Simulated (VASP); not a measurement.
Wanted: the native input for a VASP 6.6.1 run.

```yaml
Task: single point
Functional: PBE
Potentials_or_basis: VASP PAW PBE potentials, release 64 (Si, C)
Cutoff: 520 eV
k_mesh: 2 × 2 × 2
Occupations: fermi-dirac, width 0.02 eV
Spin: collinear spin
Starting_moments: "[0.0, 0.0, 0.0, 0.0, 0.0, 0.0, 0.0, 0.0, 0.0, 0.0, 0.0, 0.0, 0.0, 0.0, 0.0, 0.0, 0.06] μB"
Dipole_correction: no
Further_INCAR_settings: LREAL = Auto; ALGO = Normal; EDIFF = 1e-06; NBANDS = 52
```

The structure of Si16C (a cell with a defect) lies in POSCAR:

```
Si16C
1.0
    0.0000000000      5.4300000000      5.4300000000
    5.4300000000      0.0000000000      5.4300000000
    5.4300000000      5.4300000000      0.0000000000
Si C
16 1
Direct
   -0.0593738490     -0.0490239411     -0.0715285451
    0.1023296501      0.1112246777      0.1572283610
    0.0390331492     -0.0576887661      0.5359392265
    0.1761418048      0.1104880295      0.5887937385
    0.0215193370      0.5022928177      0.0342265193
    0.1537108656      0.6389042357      0.1799723757
   -0.0063904236      0.4649171271      0.5330939227
    0.1275138122      0.5760220994      0.6626887661
    0.4726335175      0.0100000000     -0.0095764273
    0.5981583794      0.1118600368      0.1369981584
    0.5533425414     -0.0114825046      0.5011141805
    0.6571178637      0.1575230203      0.6191988950
    0.5444290976      0.4702302026      0.0358655617
    0.6603314917      0.6529097606      0.1073848987
    0.4929834254      0.5443646409      0.4828913444
    0.6273480663      0.6090055249      0.6564456722
    0.0608287293      0.9382688766      0.0898710866
```

The input as run:

INCAR

```
ALGO = Normal
EDIFF = 1E-6
ENCUT = 520
GGA = PE
ISIF = 2
ISMEAR = -1
ISPIN = 2
LASPH = True
LCHARG = False
LORBIT = 11
LREAL = Auto
LWAVE = False
MAGMOM = 0 0 0 0 0 0 0 0 0 0 0 0 0 0 0 0 0.06
NBANDS = 52
NELM = 150
PREC = Accurate
SIGMA = 0.02
```

KPOINTS

```
k-points
0
Gamma
  2 2 2
```

Potentials or basis: VASP PAW PBE potentials, release 64 (Si, C).

Launch:

```bash
$ cat potpaw_PBE.64/Si/POTCAR potpaw_PBE.64/C/POTCAR > POTCAR
$ mpirun -np 1 vasp_std > vasp.out
```

Results of the run:

```yaml
Pressure: 1.3 GPa
Largest_force: 1.670 eV/Å
Band_gap_on_the_k_mesh: zero (filled and empty bands overlap)
Net_moment: 0.00 μB per cell
Valence_electrons_inside_the_program's_atomic_spheres: Si 1.67, 1.66, 1.69, 1.64, 1.62, 1.72, 1.68, 1.65 (each value once); C 2.42
```

Caveat: the k points lie up to 0.50 Å⁻¹ apart.

Wall time 6.5 min on 1 thread of AMD EPYC 9R45 96-Core Processor (Zen 5) (shared host), peak memory 0.67 GiB.
